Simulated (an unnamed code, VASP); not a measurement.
**Two plane-wave programs on CdSe**

Contents of INCAR:

```
PREC = Accurate ; ENCUT = 500
EDIFF = 1E-7 ; ISMEAR = 0
SIGMA = 0.02 ; LREAL = False
LASPH = True ; NELM = 120
ALGO = Normal ; ISIF = 3
LWAVE = False ; LCHARG = False
GGA = PE ; IBRION = 2
NSW = 80 ; EDIFFG = -0.01
GGA_COMPAT = False ; NELMIN = 4
```

File KPOINTS:

```
regular mesh
0
Gamma
  12 12 6
```

The input POSCAR:

```
CdSe
1.0
    4.4727612719      0.0000000000      0.0000000000
   -2.2363806359      3.8735248865      0.0000000000
    0.0000000000      0.0000000000      7.3311686564
Cd Se
2 2
Direct
    0.3333333333      0.6666666667      0.0002204791
    0.6666666667      0.3333333333      0.5002204791
    0.3333333333      0.6666666667      0.3747795209
    0.6666666667      0.3333333333      0.8747795209
```

Input for the unnamed code:

```yaml
crystal:
  lattice:
    - [4.4727612719, 0.0, 0.0]
    - [-2.2363806359, 3.8735248865, 0.0]
    - [0.0, 0.0, 7.3311686564]
  atoms:
    - { symbol: Cd, position: [0.3333333333, 0.6666666667, 0.0002204791] }
    - { symbol: Cd, position: [0.6666666667, 0.3333333333, 0.5002204791] }
    - { symbol: Se, position: [0.3333333333, 0.6666666667, 0.3747795209] }
    - { symbol: Se, position: [0.6666666667, 0.3333333333, 0.8747795209] }
basis:
  ecutwfc: 420
kpoints:
  mp_grid: { grid: [12, 12, 6] }
hamiltonian:
  xc: pbe
scf:
  occupations: { method: gaussian, width: 0.02 }
output:
  forces: true
  stress: true
  eigenvalues: true
  write_density: true
  write_potential: true
  elf: true
  volumetric_format: npy
relax:
  adjacent_minimum: "off"
  f_tol: 0.01
  max_steps: 60
  cell: { stress_tol: 0.1 }
```

Alike in both runs: task relaxation of cell and atoms; functional PBE; k mesh 12 × 12 × 6; occupations gaussian, width 0.02 eV; no spin polarisation.

```csv
,VASP,unnamed code
version,VASP 6.6.1,unnamed code
potentials or method,"VASP PAW PBE potentials, release 64 (Cd, Se)","scalar-relativistic, plane waves, PAW"
plane-wave cutoff (eV),500,420
valence electrons in the cell,36,72
```

The unnamed code gave:

| Property | Result |
| --- | --- |
| gap on the k mesh at the Fermi level, each at its own relaxed structure (eV) | 0.54 |
| relaxed volume (Å³/atom) | 29.76 |
| relaxed length of the cell vector where the two differ most in proportion (Å) | 7.156 |

Problem. What did VASP give for the same quantities?

Solution. gap on the k mesh at the Fermi level, each at its own relaxed structure (eV): 0.52; relaxed volume (Å³/atom): 29.95; relaxed length of the cell vector where the two differ most in proportion (Å): 7.174.

VASP's potentials hold 36 valence electrons a cell and the unnamed code's 72, so a difference there can come from the potentials and not from the codes.

Time and hardware:

- unnamed code: 126 s of wall time on 1 thread of an Intel Xeon Platinum 8488C (Sapphire Rapids), started by `dft run input.yaml --threads 1 --pin off --max-ram 2560MiB --backend cpu --events-out ev --progress --plain --runs-dir out`.

Each run was timed once on a host shared with other jobs, which can slow it. The unnamed code's time covers its whole relaxation, of 5 steps. The unnamed code was a development build. These times show the scale of the cost.
